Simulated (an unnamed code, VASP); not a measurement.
# One calculation of PbSe, two programs

```
Pb Se
1.0
     5.17414    0.00000    0.00000
    -2.58707    4.48094    0.00000
     0.00000    0.00000    6.21478
Pb Se
2 2
Cartesian
  0.0000 2.9873 -0.4033
  2.5871 1.4936 2.7041
  0.0000 2.9873 2.7339
  2.5871 1.4936 5.8412
```

Alike in both runs: task single point; functional HSE06; k mesh 6 × 6 × 2; no spin polarisation.

|  | VASP | unnamed code |
| --- | --- | --- |
| version | VASP 6.6.1 | unnamed code |
| potentials or method | VASP PAW PBE potentials, release 64 (Pb_d, Se) | plane waves, PAW |
| plane-wave cutoff (eV) | 520 | 420 |
| occupations | gaussian, width 0.01 eV | fixed |
| valence electrons in the cell | 40 | 60 |

The unnamed code gave:

| Quantity | Value |
| --- | --- |
| gap on the k mesh at the Fermi level (eV) | 1.68 |
| pressure (GPa) | 0.7 |
| traceless stress, the component that is largest in VASP (GPa) | 2.71 |
| rms of the force components (eV/Å) | 0.013 |

Task: Estimate VASP's values.

Result: gap on the k mesh at the Fermi level (eV): 1.69; pressure (GPa): 0.6; traceless stress, the component that is largest in VASP (GPa): 2.66; rms of the force components (eV/Å): 0.013.

Atom by atom the forces differ by 0.000 eV/Å (rms over components). VASP's potentials hold 40 valence electrons a cell and the unnamed code's 60, so a difference there can come from the potentials and not from the codes. The unnamed code's warnings: stress exchange threshold loose, stress scf threshold loose.

The k mesh is coarse, so the values compare programs but aren't converged. Neither program's run includes spin-orbit coupling.

How long it took:

|  | VASP | unnamed code |
| --- | --- | --- |
| wall time | not given | 95 s |
| run on | 4 cores (one MPI rank each) | 4 threads |
| processor | Intel Xeon Platinum 8259CL (Skylake/Cascade Lake) | Arm Neoverse V1 |
| launch command | `mpirun -np 4 vasp_std > vasp.out` | `dft run input.yaml --threads 4 --pin off --max-ram 3686MiB --backend cpu --events-out ev --progress --plain --runs-dir out` |

Each time is that of a single run on a shared host, so it is rough. A time includes anything else that the run computed. The unnamed code was a development build. These times show the scale of the cost.
